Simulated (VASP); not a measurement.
# Al32Si (a cell with a defect) in VASP: relaxation of the atoms with PBE+D3(BJ)

Aim: the relaxation of the atoms of Al32Si (a cell with a defect) with PBE+D3(BJ).

Program: VASP 6.6.1. These are calculated values, not measurements. Logs are shortened: lines on timing, memory, paths and dates and some standing lists are left out, and cuts for length are marked.

## 1. The cell of the first run

The cell holds a defect, 33 atoms: a = 8.100 Å, b = 8.100 Å, c = 8.100 Å, α = 90.00°, β = 90.00°, γ = 90.00°.

## 2. Relaxation of the atoms, PBE+D3(BJ)

The input, INCAR:

```
PREC = Accurate
ENCUT = 450
EDIFF = 1E-7
ISMEAR = 0
SIGMA = 0.05
LREAL = Auto
LASPH = T
NELM = 120
ALGO = Normal
ISIF = 2
LWAVE = F
LCHARG = F
GGA = PE
IVDW = 12
IBRION = 2
NSW = 80
EDIFFG = -0.03
GGA_COMPAT = F
NELMIN = 4
KPAR = 2
NCORE = 2
```

The input, KPOINTS:

```
Automatic mesh
0
Gamma
  2 2 2
```

The input, POSCAR:

```
Al32Si
1.0
    8.1000000000      0.0000000000      0.0000000000
    0.0000000000      8.1000000000      0.0000000000
    0.0000000000      0.0000000000      8.1000000000
Al Si
32 1
Direct
    0.5000000000      0.0000000000      0.0000000000
    0.7500000000      0.2500000000      0.0000000000
    0.7500000000      0.0000000000      0.2500000000
    0.0000000000      0.0000000000      0.0000000000
    0.2500000000      0.2500000000      0.0000000000
    0.5000000000      0.5000000000      0.0000000000
    0.7500000000      0.7500000000      0.0000000000
    0.2500000000      0.0000000000      0.2500000000
    0.5000000000      0.2500000000      0.2500000000
    0.7500000000      0.5000000000      0.2500000000
    0.5000000000      0.0000000000      0.5000000000
    0.7500000000      0.2500000000      0.5000000000
    0.7500000000      0.0000000000      0.7500000000
    0.0000000000      0.5000000000      0.0000000000
    0.2500000000      0.7500000000      0.0000000000
    0.0000000000      0.2500000000      0.2500000000
    0.2500000000      0.5000000000      0.2500000000
    0.5000000000      0.7500000000      0.2500000000
    0.0000000000      0.0000000000      0.5000000000
    0.2500000000      0.2500000000      0.5000000000
    0.5000000000      0.5000000000      0.5000000000
    0.7500000000      0.7500000000      0.5000000000
    0.2500000000      0.0000000000      0.7500000000
    0.5000000000      0.2500000000      0.7500000000
    0.7500000000      0.5000000000      0.7500000000
    0.0000000000      0.7500000000      0.2500000000
    0.0000000000      0.5000000000      0.5000000000
    0.2500000000      0.7500000000      0.5000000000
    0.0000000000      0.2500000000      0.7500000000
    0.2500000000      0.5000000000      0.7500000000
    0.5000000000      0.7500000000      0.7500000000
    0.0000000000      0.7500000000      0.7500000000
    0.7585628000      0.2508911000      0.2451735000
```

Potentials or basis: VASP PAW PBE potentials, release 64 (Al, Si).

On the command line:

```
cat potpaw_PBE.64/Al/POTCAR potpaw_PBE.64/Si/POTCAR > POTCAR
mpirun -np 4 vasp_std > vasp.out
```

OUTCAR:

```text
PREC = Accurate
   ENCUT = 450
   EDIFF = 1E-7
   ISMEAR = 0
   LREAL = Auto
   LASPH = T
   NELM = 120
   ISIF = 2
   GGA = PE
   IVDW = 12
   IBRION = 2
   NSW = 80
   EDIFFG = -0.03
   NELMIN = 4
 IVDW          = 12

 ion  position               nearest neighbor table
   1  0.500  0.000  0.000-   2 2.86   3 2.86   5 2.86   7 2.86   8 2.86   9 2.86  13 2.86  15 2.86
                            18 2.86  23 2.86  24 2.86  31 2.86
   2  0.750  0.250  0.000-  33 1.99   3 2.86   4 2.86   6 2.86   9 2.86  10 2.86  13 2.86  14 2.86
                            16 2.86  24 2.86  25 2.86  29 2.86   1 2.86
   3  0.750  0.000  0.250-  33 2.03   2 2.86   4 2.86   7 2.86   9 2.86  11 2.86  12 2.86  16 2.86
                            18 2.86  19 2.86  22 2.86  26 2.86   1 2.86
   4  0.000  0.000  0.000-   2 2.86   3 2.86   5 2.86   7 2.86   8 2.86  13 2.86  15 2.86  16 2.86
                            23 2.86  26 2.86  29 2.86  32 2.86
   5  0.250  0.250  0.000-   1 2.86   4 2.86   6 2.86   8 2.86   9 2.86  14 2.86  16 2.86  17 2.86
                            23 2.86  24 2.86  29 2.86  30 2.86
   6  0.500  0.500  0.000-   2 2.86   5 2.86   7 2.86   9 2.86  10 2.86  15 2.86  17 2.86  18 2.86
                            24 2.86  25 2.86  30 2.86  31 2.86
   7  0.750  0.750  0.000-   1 2.86   3 2.86   4 2.86   6 2.86  10 2.86  13 2.86  14 2.86  18 2.86
                            25 2.86  26 2.86  31 2.86  32 2.86
   8  0.250  0.000  0.250-   1 2.86   4 2.86   5 2.86   9 2.86  11 2.86  15 2.86  16 2.86  18 2.86
                            19 2.86  20 2.86  26 2.86  28 2.86
   9  0.500  0.250  0.250-  33 2.09   2 2.86   3 2.86   5 2.86   6 2.86   8 2.86  10 2.86  11 2.86
[... 32 lines left out ...]
                            27 2.86  29 2.86  31 2.86  32 2.86
  26  0.000  0.750  0.250-   3 2.86   4 2.86   7 2.86   8 2.86  10 2.86  14 2.86  15 2.86  17 2.86
                            19 2.86  22 2.86  27 2.86  28 2.86
  27  0.000  0.500  0.500-  10 2.86  12 2.86  16 2.86  17 2.86  20 2.86  22 2.86  25 2.86  26 2.86
                            28 2.86  29 2.86  30 2.86  32 2.86
  28  0.250  0.750  0.500-   8 2.86  11 2.86  17 2.86  18 2.86  19 2.86  21 2.86  23 2.86  26 2.86
                            27 2.86  30 2.86  31 2.86  32 2.86
  29  0.000  0.250  0.750-   2 2.86   4 2.86   5 2.86  12 2.86  13 2.86  14 2.86  19 2.86  20 2.86
                            23 2.86  25 2.86  27 2.86  30 2.86
  30  0.250  0.500  0.750-   5 2.86   6 2.86  14 2.86  15 2.86  20 2.86  21 2.86  24 2.86  27 2.86
                            28 2.86  29 2.86  31 2.86  32 2.86
  31  0.500  0.750  0.750-   1 2.86   6 2.86   7 2.86  11 2.86  13 2.86  15 2.86  21 2.86  22 2.86
                            23 2.86  25 2.86  28 2.86  30 2.86
  32  0.000  0.750  0.750-   4 2.86   7 2.86  13 2.86  14 2.86  15 2.86  19 2.86  22 2.86  23 2.86
                            25 2.86  27 2.86  28 2.86  30 2.86
  33  0.759  0.251  0.245-  16 1.96   2 1.99  10 2.02   3 2.03  12 2.07   9 2.09

  LATTYP: Found a simple cubic cell.
 ALAT       =     8.1000000000

  Lattice vectors:

 A1 = (   8.1000000000,   0.0000000000,   0.0000000000)
 A2 = (   0.0000000000,   8.1000000000,   0.0000000000)
 A3 = (   0.0000000000,   0.0000000000,   8.1000000000)

Analysis of symmetry for initial positions (statically):
=====================================================================
 Subroutine PRICEL returns:
 Original cell was already a primitive cell.

 Routine SETGRP: Setting up the symmetry group for a
 simple cubic supercell.

 Subroutine GETGRP returns: Found  1 space group operations
 (whereof  1 operations were pure point group operations)
 out of a pool of 48 trial point group operations.

The static configuration has the point symmetry C_1 .

Analysis of symmetry for dynamics (positions and initial velocities):
=====================================================================
 Subroutine PRICEL returns:
 Original cell was already a primitive cell.

 Routine SETGRP: Setting up the symmetry group for a
 simple cubic supercell.

 Subroutine GETGRP returns: Found  1 space group operations
 (whereof  1 operations were pure point group operations)
 out of a pool of 48 trial point group operations.

The dynamic configuration has the point symmetry C_1 .

 Subroutine INISYM returns: Found  1 space group operations
 (whereof  1 operations are pure point group operations),
 and found     1 'primitive' translations

----------------------------------------------------------------------------------------

                                     Primitive cell

  volume of cell :     531.4410

  direct lattice vectors                    reciprocal lattice vectors
     8.100000000  0.000000000  0.000000000     0.123456790  0.000000000  0.000000000
     0.000000000  8.100000000  0.000000000     0.000000000  0.123456790  0.000000000
     0.000000000  0.000000000  8.100000000     0.000000000  0.000000000  0.123456790

  length of vectors
     8.100000000  8.100000000  8.100000000     0.123456790  0.123456790  0.123456790

  position of ions in fractional coordinates (direct lattice)
     0.500000000  0.000000000  0.000000000
     0.750000000  0.250000000  0.000000000
     0.750000000  0.000000000  0.250000000
     0.000000000  0.000000000  0.000000000
     0.250000000  0.250000000  0.000000000
     0.500000000  0.500000000  0.000000000
[... 25 lines left out ...]
     0.000000000  0.750000000  0.750000000
     0.758562800  0.250891100  0.245173500

  ion indices of the primitive-cell ions
   primitive index   ion index
                 1           1
                 2           2
                 3           3
                 4           4
                 5           5
                 6           6
[... 25 lines left out ...]
                32          32
                33          33

----------------------------------------------------------------------------------------

 KPOINTS: Automatic mesh

Automatic generation of k-mesh.
 Grid dimensions read from file:
 generate k-points for:    2    2    2

 Generating k-lattice:

  Cartesian coordinates                     Fractional coordinates (reciprocal lattice)
     0.061728395  0.000000000  0.000000000     0.500000000  0.000000000  0.000000000
     0.000000000  0.061728395  0.000000000     0.000000000  0.500000000  0.000000000
     0.000000000  0.000000000  0.061728395     0.000000000  0.000000000  0.500000000

  Length of vectors
     0.061728395  0.061728395  0.061728395

  Shift w.r.t. Gamma in fractional coordinates (k-lattice)
     0.000000000  0.000000000  0.000000000

 Subroutine IBZKPT returns following result:
 ===========================================

 Found      8 irreducible k-points:

 Following reciprocal coordinates:
            Coordinates               Weight
  0.000000  0.000000  0.000000      1.000000
  0.500000  0.000000  0.000000      1.000000
  0.000000  0.500000  0.000000      1.000000
  0.000000  0.000000  0.500000      1.000000
  0.500000  0.500000  0.000000      1.000000
  0.000000  0.500000  0.500000      1.000000
  0.500000  0.000000  0.500000      1.000000
  0.500000  0.500000  0.500000      1.000000
   k-points           NKPTS =      8   k-points in BZ     NKDIM =      8   number of bands    NBANDS=     67
   number of dos      NEDOS =    301   number of ions     NIONS =     33
   total plane-waves  NPLWV = 175616
   dimension x,y,z NGX =    56 NGY =   56 NGZ =   56
   dimension x,y,z NGXF=   112 NGYF=  112 NGZF=  112
   ions per type =              32   1
   NGX,Y,Z   is equivalent  to a cutoff of  11.49, 11.49, 11.49 a.u.
   NGXF,Y,Z  is equivalent  to a cutoff of  22.99, 22.99, 22.99 a.u.
 SYSTEM =  unknown system
   PREC   = accura    normal or accurate (medium, high low for compatibility)
   ISTART =      0    job   : 0-new  1-cont  2-samecut
   ICHARG =      2    charge: 1-file 2-atom 10-const
   ISPIN  =      1    spin polarized calculation?
   LNONCOLLINEAR =      F non collinear calculations
   LSORBIT =      F    spin-orbit coupling
   LASPH  =      T    aspherical Exc in radial PAW
   ENCUT  =  450.0 eV  33.07 Ry    5.75 a.u.  14.01 14.01 14.01*2*pi/ulx,y,z
   NELM   =    120;   NELMIN=  4; NELMDL= -5     # of ELM steps
   EDIFF  = 0.1E-06   stopping-criterion for ELM
   LREAL  =      T    real-space projection
   EDIFFG = -.3E-01   stopping-criterion for IOM
   NSW    =     80    number of steps for IOM
   IBRION =      2    ionic relax: 0-MD 1-quasi-New 2-CG
   NFREE  =      1    steps in history (QN), initial steepest desc. (CG)
   ISIF   =      2    stress and relaxation
   ISYM   =      2    0-nonsym 1-usesym 2-fastsym
   POTIM  = 0.5000    time-step for ionic-motion
   TEBEG  =    0.0;   TEEND  =   0.0 temperature during run
   PSTRESS=    0.0 pullay stress
   NELECT =     100.0000    total number of electrons
   NUPDOWN=      -1.0000    fix difference up-down
   EMIN   =  10.00;   EMAX   =-10.00  energy-range for DOS
   EFERMI =   0.00;   METHOD = LEGACY
   ISMEAR =     0;   SIGMA  =   0.05  broadening in eV -4-tet -1-fermi 0-gaus
   EFERMI_NEDOS =   21; number of points for ismear=-14 and -15
   IALGO  =     38    algorithm
   IMIX   =      4    mixing-type and parameters
     AMIX     =   0.40;   BMIX     =  1.00
     AMIX_MAG =   1.60;   BMIX_MAG =  1.00
  volume/ion in A,a.u.               =      16.10       108.68
  Fermi-wavevector in a.u.,A,eV,Ry     =   0.938116  1.772782 11.973962  0.880061
  Thomas-Fermi vector in A             =   2.065295
   LORBIT       =      0    0 simple, 1 ext, 2 COOP (PROOUT), +10 PAW based schemes
   GGA     = PE    functional components
   LHFCALC =     F    Hartree Fock is set to
   AEXX    =    0.0000 exact exchange contribution
   IVDW    =    12    specifies the selected vdW correction
   LEPSILON=     F    determine dielectric tensor
   LRPA    =     F    only Hartree local field effects (RPA)
 conjugate gradient relaxation of ions
 non-spin polarized calculation
 Gauss-broadening in eV      SIGMA  =   0.05
  energy-cutoff  :      450.00
  volume of cell :      531.44
 maximum number of plane-waves:     11536
   NGX = 29   NGY = 29   NGZ = 29

--------------------------------------- Ionic step        1  -------------------------------------------

 number of electron     100.0000000 magnetization

 number of electron      99.9999996 magnetization

 Free energy of the ion-electron system (eV)
  ---------------------------------------------------
  ext. energy  EPLUGINS =         0.00000000
  ---------------------------------------------------
  free energy    TOTEN  =      -117.09504678 eV

  energy without entropy =     -117.07364360  energy(sigma->0) =     -117.08434519

------------------------ aborting loop because EDIFF is reached ----------------------------------------

 Edisp (eV)  -11.42659

 E8    (eV) :    -5.0985
[... 198 lines left out ...]
  FREE ENERGIE OF THE ION-ELECTRON SYSTEM (eV)
  ---------------------------------------------------
  free  energy   TOTEN  =      -134.7266589199 eV

  energy  without entropy=     -134.7117823938  energy(sigma->0) =     -134.71922066

[... ionic steps 4 to 9 ...]

--------------------------------------- Ionic step       10  -------------------------------------------

 number of electron      99.9999998 magnetization

------------------------ aborting loop because EDIFF is reached ----------------------------------------
[... 137 lines left out ...]
--------------------------------------- Ionic step       12  -------------------------------------------

 number of electron      99.9999998 magnetization

 Free energy of the ion-electron system (eV)
  ---------------------------------------------------
  ext. energy  EPLUGINS =         0.00000000
  ---------------------------------------------------
  free energy    TOTEN  =      -124.05266109 eV

  energy without entropy =     -124.04139736  energy(sigma->0) =     -124.04702922

 E-fermi :   7.9218     XC(G=0): -10.2846

 val. band max:        7.9054686915   @ k =   0.5000   0.0000   0.0000
 cond. band min:       8.1571382320   @ k =   0.5000   0.0000   0.0000
 fundamental gap:      0.2516695406
 Fermi energy:         7.9217523547

 k-point     1 :       0.0000    0.0000    0.0000
  band No.  band energies     occupation
      1      -3.2124      2.00000
      2      -1.6296      2.00000
      3      -1.0051      2.00000
      4      -1.0024      2.00000
      5      -0.7076      2.00000
      6      -0.7074      2.00000
[... 509 lines left out ...]
     61      10.7976      0.00000
     62      11.1867      0.00000
 [bands above 62 left out]

------------------------ aborting loop because EDIFF is reached ----------------------------------------

 Edisp (eV)  -11.42712

 E8    (eV) :    -5.0998
[... 56 lines left out ...]
  FREE ENERGIE OF THE ION-ELECTRON SYSTEM (eV)
  ---------------------------------------------------
  free  energy   TOTEN  =      -135.4797815390 eV

  energy  without entropy=     -135.4685178022  energy(sigma->0) =     -135.47414967

 reached required accuracy - stopping structural energy minimisation
```

Run time: 7.7 min. Hardware: 4 MPI ranks of AMD EPYC 7R43 (Zen 3), shared host; peak memory 0.32 GiB.

What came out:

```yaml
Free_energy: -135.4798 eV
Energy_gained_by_relaxing: 210.9 meV/atom
Ionic_steps: 12
Pressure_after_relaxing: 0.1 GPa
Largest_force_after_relaxing: 0.029 eV/Å
Band_gap_on_the_k_mesh: zero (bands 50 and 51 overlap by 1.03 eV)
Dispersion_energy_per_atom: -0.346 eV
```

Forces in eV/Å, atoms in the order of the input:
```
Al   0.011  0.009  0.007
Al   0.001  0.000 -0.003
Al   0.002 -0.003 -0.001
Al  -0.009  0.011  0.010
Al   0.000  0.000 -0.004
Al   0.010 -0.009  0.007
Al   0.003  0.001 -0.009
Al  -0.002 -0.001 -0.001
Al   0.007  0.000  0.001
Al   0.001  0.003  0.000
Al   0.010  0.007 -0.008
Al   0.001  0.000  0.001
Al   0.002 -0.005  0.002
Al  -0.010 -0.012  0.011
Al  -0.003  0.000  0.008
Al   0.007  0.001 -0.005
Al  -0.002  0.001 -0.001
Al  -0.010  0.001 -0.003
Al  -0.008  0.011 -0.010
Al  -0.004  0.000  0.002
Al   0.010 -0.008 -0.009
Al   0.003  0.001  0.008
Al  -0.002  0.009  0.001
Al  -0.010  0.000  0.001
Al   0.002  0.006  0.001
Al   0.012  0.000 -0.001
Al  -0.009 -0.011 -0.011
Al  -0.001  0.000 -0.009
Al   0.013  0.000 -0.002
Al  -0.002 -0.009  0.001
Al   0.007  0.000  0.000
Al  -0.003  0.000  0.000
Si  -0.026 -0.003  0.013
```

The path:
```tsv
step	energy change (eV)	largest force (eV/Å)	pressure (GPa)
1	0.0000	8.9637	3.86
2	-6.2033	2.6837	0.64
3	-6.2050	2.7046	0.65
4	-6.7844	0.5442	0.28
5	-6.7957	0.7061	0.27
6	-6.9198	0.3761	0.16
7	-6.9360	0.2821	0.13
8	-6.9520	0.0897	0.13
9	-6.9533	0.1406	0.13
10	-6.9570	0.0382	0.13
11	-6.9575	0.0346	0.13
12	-6.9581	0.0288	0.12
```

Final structure:
```xyz
33
Lattice="8.1000 0.0000 0.0000 0.0000 8.1000 0.0000 0.0000 0.0000 8.1000" Properties=species:S:1:pos:R:3 pbc="T T T"
Al    4.0406    8.0890    8.0876
Al    6.0690    2.0245    7.6805
Al    6.0702    7.6936    2.0274
Al    0.0088    8.0928    8.0917
Al    2.0314    2.0252    8.0041
Al    4.0409    4.0611    8.0879
Al    6.0762    6.0756    8.0076
Al    2.0319    8.0029    2.0242
Al    3.6560    2.0248    2.0266
Al    6.0699    4.4599    2.0277
Al    4.0392    8.0874    4.0615
Al    6.0710    2.0247    4.4497
Al    6.0764    8.0054    6.0709
Al    0.0083    4.0571    8.0922
Al    2.0241    6.0749    8.0748
Al    0.4315    2.0244    2.0281
Al    2.0317    4.1469    2.0242
Al    3.9576    6.0756    2.0242
Al    0.0114    8.0905    4.0587
Al    2.0323    2.0252    4.1470
Al    4.0394    4.0628    4.0613
Al    6.0764    6.0757    4.1431
Al    2.0244    8.0745    6.0753
Al    3.9565    2.0252    6.0707
Al    6.0765    4.1444    6.0710
Al    0.0905    6.0755    2.0244
Al    0.0110    4.0595    4.0584
Al    2.0245    6.0750    4.0755
Al    0.0914    2.0251    6.0721
Al    2.0242    4.0755    6.0754
Al    4.0249    6.0750    6.0752
Al    0.0242    6.0749    6.0756
Si    6.1020    2.0274    2.0112
```

Levels at points of the mesh, in eV from the Fermi level:
| k point | band 47 | band 48 | band 49 | band 50 | band 51 | band 52 |
| --- | --- | --- | --- | --- | --- | --- |
| (0.00, 0.00, 0.00) | -0.06 | -0.06 | 0.53 | 0.53 | 0.53 | 0.62 |
| (0.50, 0.00, 0.00) | -0.32 | -0.32 | -0.26 | -0.18 | -0.02 | 0.24 |
| (0.00, 0.50, 0.00) | -0.32 | -0.32 | -0.26 | -0.18 | -0.02 | 0.24 |
| (0.00, 0.00, 0.50) | -0.32 | -0.32 | -0.26 | -0.18 | -0.02 | 0.24 |
| (0.50, 0.50, 0.00) | -0.47 | -0.30 | 0.50 | 0.50 | 0.69 | 0.78 |
| (0.00, 0.50, 0.50) | -0.47 | -0.30 | 0.50 | 0.50 | 0.69 | 0.78 |
| (0.50, 0.00, 0.50) | -0.47 | -0.30 | 0.50 | 0.51 | 0.69 | 0.78 |
| (0.50, 0.50, 0.50) | -0.72 | -0.57 | -0.57 | -0.57 | -0.49 | -0.49 |

Caveat: the k points lie up to 0.39 Å⁻¹ apart, too coarse for converged energies and pressures of a metal.

The gap in the log of VASP goes by the Fermi energy; the results here count the filled bands.